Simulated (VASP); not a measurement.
# PbI2 (P1) in VASP: single point with r2SCAN

Aim: the single point of PbI2 with r2SCAN.

Everything below comes from runs of VASP 6.6.1. Logs are shortened: lines on timing, memory, paths and dates and some standing lists are left out, and cuts for length are marked.

## Step 1: The cell of the first run

The typed cell holds 12 atoms: a = 9.128 Å, b = 9.128 Å, c = 7.048 Å, α = 90.00°, β = 90.00°, γ = 120.00°.

## Step 2: Single point, r2SCAN

POSCAR reads:

```
PbI2
1.0
    9.1281635007      0.0000000000      0.0000000000
   -4.5640817504      7.9052214815      0.0000000000
    0.0000000000      0.0000000000      7.0475120173
Pb I
4 8
Direct
    0.0015291544      0.0031054158      0.0018850624
   -0.0016302246      0.5007572538      0.0003982966
    0.5045803416      0.0008575345     -0.0028473878
    0.5007705794      0.5000821304      0.0034141127
    0.1684057260      0.3330288729      0.2627798286
    0.3312614597      0.1610178795      0.7353067277
    0.1690248084      0.8319193859      0.2694122401
    0.3315119379      0.6687956830      0.7343916530
    0.6622644240      0.3282395068      0.2642186342
    0.8333734696      0.1654662052      0.7315160283
    0.6616257009      0.8364371593      0.2634499942
    0.8339608050      0.6672541702      0.7342713269
```

INCAR.step1 reads:

```
SYSTEM = PbI2
PREC     = Accurate       ! precision mode
ENCUT    = 440            ! plane-wave cutoff, eV
ISMEAR   = -1             ! smearing method
SIGMA    = 0.069          ! smearing width, eV
LREAL    = .False.        ! projectors in reciprocal space
LASPH    = .True.         ! aspherical terms in the spheres
NELM     = 120            ! most SCF steps
NBANDS   = 68             ! bands
GGA      = PE             ! functional
ALGO     = Normal         ! electronic algorithm
EDIFF    = 1E-5           ! SCF threshold, eV
LWAVE    = .True.         ! write WAVECAR
LCHARG   = .False.        ! write CHGCAR
GGA_COMPAT= .False.
```

INCAR.step2 reads:

```
SYSTEM = PbI2
PREC     = Accurate       ! precision mode
ENCUT    = 440            ! plane-wave cutoff, eV
EDIFF    = 1E-6           ! SCF threshold, eV
ISMEAR   = -1             ! smearing method
SIGMA    = 0.069          ! smearing width, eV
LREAL    = .False.        ! projectors in reciprocal space
LASPH    = .True.         ! aspherical terms in the spheres
NELM     = 120            ! most SCF steps
ALGO     = Normal         ! electronic algorithm
ISIF     = 2              ! what is computed and relaxed
LWAVE    = .False.        ! write WAVECAR
LCHARG   = .True.         ! write CHGCAR
METAGGA  = R2SCAN         ! meta-GGA
LMIXTAU  = .True.       
LELF     = .True.         ! ELF
LVHAR    = .True.       
NBANDS   = 68             ! bands
ISTART   = 1            
GGA_COMPAT= .False.
```

KPOINTS reads:

```
Automatic mesh
0
Gamma
  3 3 2
  0 0 0
```

Potentials or basis: VASP PAW PBE potentials, release 64 (Pb_d, I).

Run with:

```bash
cat potpaw_PBE.64/Pb_d/POTCAR potpaw_PBE.64/I/POTCAR > POTCAR
cp INCAR.step1 INCAR
mpirun -np 1 vasp_std > vasp.out
cp INCAR.step2 INCAR
mpirun -np 1 vasp_std > vasp.out
```

OUTCAR:

```text
SYSTEM = PbI2
   PREC = Accurate
   ENCUT = 440
   EDIFF = 1E-6
   ISMEAR = -1
   LREAL = .False.
   LASPH = .True.
   NELM = 120
   ISIF = 2
   METAGGA = R2SCAN
   ISTART = 1

 ion  position               nearest neighbor table
   1  0.002  0.003  0.002-   5 3.19   6 3.21  10 3.23  12 3.26  11 3.26   7 3.27
   2  0.998  0.501  0.000-  12 3.22   7 3.23   8 3.23   9 3.24   5 3.25  10 3.26
   3  0.505  0.001  0.997-  11 3.16   9 3.20  10 3.20   8 3.21   6 3.22   7 3.27
   4  0.501  0.500  0.003-   5 3.20   9 3.21  11 3.23  12 3.25   8 3.28   6 3.28
   5  0.168  0.333  0.263-   1 3.19   4 3.20   2 3.25
   6  0.331  0.161  0.735-   1 3.21   3 3.22   4 3.28
   7  0.169  0.832  0.269-   2 3.23   3 3.27   1 3.27
   8  0.332  0.669  0.734-   3 3.21   2 3.23   4 3.28
   9  0.662  0.328  0.264-   3 3.20   4 3.21   2 3.24
  10  0.833  0.165  0.732-   3 3.20   1 3.23   2 3.26
  11  0.662  0.836  0.263-   3 3.16   4 3.23   1 3.26
  12  0.834  0.667  0.734-   2 3.22   4 3.25   1 3.26

  LATTYP: Found a hexagonal cell.
 ALAT       =     9.1281635007
 C/A-ratio  =     0.7720624216

  Lattice vectors:

 A1 = (   9.1281635007,   0.0000000000,   0.0000000000)
 A2 = (  -4.5640817504,   7.9052214815,   0.0000000000)
 A3 = (   0.0000000000,   0.0000000000,   7.0475120173)

Analysis of symmetry for initial positions (statically):
=====================================================================
 Subroutine PRICEL returns:
 Original cell was already a primitive cell.

 Routine SETGRP: Setting up the symmetry group for a
 hexagonal supercell.

 Subroutine GETGRP returns: Found  1 space group operations
 (whereof  1 operations were pure point group operations)
 out of a pool of 24 trial point group operations.

The static configuration has the point symmetry C_1 .

Analysis of symmetry for dynamics (positions and initial velocities):
=====================================================================
 Subroutine PRICEL returns:
 Original cell was already a primitive cell.

 Routine SETGRP: Setting up the symmetry group for a
 hexagonal supercell.

 Subroutine GETGRP returns: Found  1 space group operations
 (whereof  1 operations were pure point group operations)
 out of a pool of 24 trial point group operations.

The dynamic configuration has the point symmetry C_1 .

 Subroutine INISYM returns: Found  1 space group operations
 (whereof  1 operations are pure point group operations),
 and found     1 'primitive' translations

----------------------------------------------------------------------------------------

                                     Primitive cell

  volume of cell :     508.5496

  direct lattice vectors                    reciprocal lattice vectors
     9.128163501  0.000000000  0.000000000     0.109551061  0.063249335  0.000000000
    -4.564081750  7.905221481  0.000000000     0.000000000  0.126498670  0.000000000
     0.000000000  0.000000000  7.047512017     0.000000000  0.000000000  0.141894047

  length of vectors
     9.128163501  9.128163501  7.047512017     0.126498670  0.126498670  0.141894047

  position of ions in fractional coordinates (direct lattice)
     0.001529154  0.003105416  0.001885062
     0.998369775  0.500757254  0.000398297
     0.504580342  0.000857534  0.997152612
     0.500770579  0.500082130  0.003414113
     0.168405726  0.333028873  0.262779829
     0.331261460  0.161017880  0.735306728
     0.169024808  0.831919386  0.269412240
     0.331511938  0.668795683  0.734391653
     0.662264424  0.328239507  0.264218634
     0.833373470  0.165466205  0.731516028
     0.661625701  0.836437159  0.263449994
     0.833960805  0.667254170  0.734271327

  ion indices of the primitive-cell ions
   primitive index   ion index
                 1           1
                 2           2
                 3           3
                 4           4
                 5           5
                 6           6
                 7           7
                 8           8
                 9           9
                10          10
                11          11
                12          12

----------------------------------------------------------------------------------------

 KPOINTS: Automatic mesh

Automatic generation of k-mesh.
 Grid dimensions read from file:
 generate k-points for:    3    3    2

 Generating k-lattice:

  Cartesian coordinates                     Fractional coordinates (reciprocal lattice)
     0.036517020  0.021083112  0.000000000     0.333333333  0.000000000  0.000000000
     0.000000000  0.042166223  0.000000000     0.000000000  0.333333333  0.000000000
     0.000000000  0.000000000  0.070947023     0.000000000  0.000000000  0.500000000

  Length of vectors
     0.042166223  0.042166223  0.070947023

  Shift w.r.t. Gamma in fractional coordinates (k-lattice)
     0.000000000  0.000000000  0.000000000

 Subroutine IBZKPT returns following result:
 ===========================================

 Found     10 irreducible k-points:

 Following reciprocal coordinates:
            Coordinates               Weight
  0.000000  0.000000  0.000000      1.000000
  0.333333  0.000000  0.000000      2.000000
  0.000000  0.333333  0.000000      2.000000
 -0.333333  0.333333  0.000000      2.000000
  0.333333  0.333333  0.000000      2.000000
  0.000000  0.000000  0.500000      1.000000
  0.333333  0.000000  0.500000      2.000000
  0.000000  0.333333  0.500000      2.000000
 -0.333333  0.333333  0.500000      2.000000
  0.333333  0.333333  0.500000      2.000000
   k-points           NKPTS =     10   k-points in BZ     NKDIM =     10   number of bands    NBANDS=     68
   number of dos      NEDOS =    301   number of ions     NIONS =     12
   total plane-waves  NPLWV = 196608
   dimension x,y,z NGX =    64 NGY =   64 NGZ =   48
   dimension x,y,z NGXF=   128 NGYF=  128 NGZF=   96
   ions per type =               4   8
   NGX,Y,Z   is equivalent  to a cutoff of  11.66, 11.66, 11.32 a.u.
   NGXF,Y,Z  is equivalent  to a cutoff of  23.31, 23.31, 22.65 a.u.
 SYSTEM =  PbI2
   PREC   = accura    normal or accurate (medium, high low for compatibility)
   ISTART =      1    job   : 0-new  1-cont  2-samecut
   ICHARG =      0    charge: 1-file 2-atom 10-const
   ISPIN  =      1    spin polarized calculation?
   LNONCOLLINEAR =      F non collinear calculations
   LSORBIT =      F    spin-orbit coupling
   LASPH  =      T    aspherical Exc in radial PAW
   ENCUT  =  440.0 eV  32.34 Ry    5.69 a.u.  15.61 15.61 12.05*2*pi/ulx,y,z
   NELM   =    120;   NELMIN=  2; NELMDL=  0     # of ELM steps
   EDIFF  = 0.1E-05   stopping-criterion for ELM
   LREAL  =      F    real-space projection
   EDIFFG = 0.1E-04   stopping-criterion for IOM
   NSW    =      0    number of steps for IOM
   IBRION =     -1    ionic relax: 0-MD 1-quasi-New 2-CG
   NFREE  =      0    steps in history (QN), initial steepest desc. (CG)
   ISIF   =      2    stress and relaxation
   ISYM   =      2    0-nonsym 1-usesym 2-fastsym
   POTIM  = 0.5000    time-step for ionic-motion
   TEBEG  =    0.0;   TEEND  =   0.0 temperature during run
   PSTRESS=    0.0 pullay stress
   NELECT =     112.0000    total number of electrons
   NUPDOWN=      -1.0000    fix difference up-down
   EMIN   =  10.00;   EMAX   =-10.00  energy-range for DOS
   EFERMI =   0.00;   METHOD = LEGACY
   ISMEAR =    -1;   SIGMA  =   0.07  broadening in eV -4-tet -1-fermi 0-gaus
   EFERMI_NEDOS =   21; number of points for ismear=-14 and -15
   IALGO  =     38    algorithm
   IMIX   =      4    mixing-type and parameters
     AMIX     =   0.40;   BMIX     =  1.00
     AMIX_MAG =   1.60;   BMIX_MAG =  1.00
  volume/ion in A,a.u.               =      42.38       285.99
  Fermi-wavevector in a.u.,A,eV,Ry     =   0.988636  1.868251 13.298349  0.977401
  Thomas-Fermi vector in A             =   2.120177
   LORBIT       =      0    0 simple, 1 ext, 2 COOP (PROOUT), +10 PAW based schemes
   METAGGA = R2SCAN    functional components
   LHFCALC =     F    Hartree Fock is set to
   AEXX    =    0.0000 exact exchange contribution
   IVDW    =     0    specifies the selected vdW correction
   LEPSILON=     F    determine dielectric tensor
   LRPA    =     F    only Hartree local field effects (RPA)
 non-spin polarized calculation
  energy-cutoff  :      440.00
  volume of cell :      508.55
 maximum number of plane-waves:     10704
 NGX is ok and might be reduce to    64
   NGX = 31   NGY = 31   NGZ = 25

 number of electron     111.9999998 magnetization

 Free energy of the ion-electron system (eV)
  ---------------------------------------------------
  ext. energy  EPLUGINS =         0.00000000
  ---------------------------------------------------
  free energy    TOTEN  =      -430.66133922 eV

  energy without entropy =     -430.66133922  energy(sigma->0) =     -430.66133922

 E-fermi :   3.6420     XC(G=0):  -8.5057

 val. band max:        2.2994099670   @ k =   0.0000   0.0000   0.5000
 cond. band min:       4.9252583222   @ k =   0.0000   0.0000   0.5000
 fundamental gap:      2.6258483552
 Fermi energy:         3.6419538434

 k-point     1 :       0.0000    0.0000    0.0000
  band No.  band energies     occupation
      1     -14.4797      2.00000
      2     -14.4698      2.00000
      3     -14.4584      2.00000
      4     -14.4347      2.00000
      5     -14.4298      2.00000
      6     -14.4267      2.00000
[... 60 lines left out ...]
     67       7.3203      0.00000
     68       7.3296      0.00000
[... 637 lines left out ...]
     67       6.7044      0.00000
     68       6.8137      0.00000

------------------------ aborting loop because EDIFF is reached ----------------------------------------

  FORCE on cell =-STRESS in cart. coord.  units (eV):
  Direction    XX          YY          ZZ          XY          YZ          ZX
  --------------------------------------------------------------------------------------
  -------------------------------------------------------------------------------------
  Total        2.7323729      2.6977974      2.7569513     -0.0759424     -0.0201918      0.1323377
  in kB        8.6082976      8.4993681      8.6857316     -0.2392554     -0.0636138      0.4169278
  external PRESSURE =       8.5977991 kB  Pullay stress =       0.0000000 kB

 VOLUME and BASIS-vectors are now :
 -----------------------------------------------------------------------------
  energy-cutoff  :      440.00
  volume of cell :      508.55
      direct lattice vectors                 reciprocal lattice vectors
     9.128163501  0.000000000  0.000000000     0.109551061  0.063249335  0.000000000
    -4.564081750  7.905221481  0.000000000     0.000000000  0.126498670  0.000000000
     0.000000000  0.000000000  7.047512017     0.000000000  0.000000000  0.141894047

 POSITION                                       TOTAL-FORCE (eV/Angst)
 -----------------------------------------------------------------------------------
     -0.00022      0.02455      0.01328         0.076814     -0.109715     -0.020283
      6.82779      3.95860      0.00281         0.027029      0.069658     -0.015478
      4.60198      0.00678      7.02745        -0.165049     -0.058047     -0.031139
      2.28870      3.95326      0.02406        -0.016573      0.005311     -0.148429
      0.01726      2.63267      1.85194        -0.045587      0.023029      0.120474
      2.28891      1.27288      5.18208        -0.075498      0.127804     -0.020735
     -2.25406      6.57651      1.89869        -0.058791      0.009088     -0.102920
     -0.02634      5.28698      5.17563         0.049457     -0.106892      0.003176
      4.54715      2.59481      1.86208         0.018201      0.102234      0.100756
      6.85197      1.30805      5.15537         0.048419      0.038871     -0.016265
      2.22186      6.61222      1.85667         0.162095     -0.093979      0.127859
      4.56713      5.27479      5.17479        -0.020517     -0.007360      0.002983
 -----------------------------------------------------------------------------------
    total drift:                               -0.000461      0.000583      0.000625

  FREE ENERGIE OF THE ION-ELECTRON SYSTEM (eV)
  ---------------------------------------------------
  free  energy   TOTEN  =      -430.6613392180 eV

  energy  without entropy=     -430.6613392154  energy(sigma->0) =     -430.66133922
```

It took 20 min on 1 thread of AMD EPYC 9755, shared host; peak memory 0.57 GiB.

What came out:

* Free energy: -430.6613 eV
* Pressure: 0.9 GPa
* Largest force: 0.227 eV/Å
* Band gap on the k mesh: 2.63 eV

Forces in eV/Å, atoms in the order of the input:
```
Pb   0.077 -0.110 -0.020
Pb   0.027  0.070 -0.015
Pb  -0.165 -0.058 -0.031
Pb  -0.017  0.005 -0.148
I   -0.046  0.023  0.120
I   -0.075  0.128 -0.021
I   -0.059  0.009 -0.103
I    0.049 -0.107  0.003
I    0.018  0.102  0.101
I    0.048  0.039 -0.016
I    0.162 -0.094  0.128
I   -0.021 -0.007  0.003
```

Caveat: the k points lie up to 0.45 Å⁻¹ apart; the atoms stand as in a frame of molecular dynamics; the PAW data sets were made with another functional, which shifts forces and pressure a little; spin-orbit coupling is left out, which moves the levels of the heavy elements.
